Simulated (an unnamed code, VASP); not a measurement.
## AlAs: VASP beside the unnamed code

```xyz
2
Lattice="-0.0228 2.8470 2.8470 2.8470 -0.0228 2.8470 2.8470 2.8470 -0.0228" Properties=species:S:1:pos:R:3 pbc="T T T"
Al   -0.0034   -0.0034   -0.0034
As    1.4211    1.4211    1.4211
```

Alike in both runs: task single point; functional PBE; k mesh 9 × 9 × 9; no spin polarisation.

|  | VASP | unnamed code |
| --- | --- | --- |
| version | VASP 6.6.1 | unnamed code |
| potentials or method | VASP PAW PBE potentials, release 64 (Al, As), cutoff 500 eV | scalar-relativistic, plane waves, PAW |
| occupations | gaussian, width 0.01 eV | fixed |
| valence electrons in the cell | 8 | 18 |

|  | VASP | unnamed code | unnamed code less VASP |
| --- | --- | --- | --- |
| gap on the k mesh at the Fermi level (eV) | 1.48 | 1.49 | +0.010 |
| least direct gap on the mesh (eV) | 1.76 | 1.75 | -0.005 |

VASP's potentials hold 8 valence electrons a cell and the unnamed code's 18, so a difference there can come from the potentials and not from the codes.

Time and hardware:

|  | VASP | unnamed code |
| --- | --- | --- |
| wall time | not given | 2.1 s |
| run on | 1 core | 4 threads |
| processor | Intel Xeon 6975P-C (Granite Rapids) | Intel Xeon Platinum 8259CL (Skylake/Cascade Lake) |
| launch command | `mpirun -np 1 vasp_std > vasp.out` | `dft run input.yaml --threads 4 --pin off --max-ram 8192MiB --backend cpu --events-out ev --progress --plain --runs-dir out` |

Each run was timed once on a host shared with other jobs, which can slow it. A run may also have computed things that aren't shown. The unnamed code was a development build.
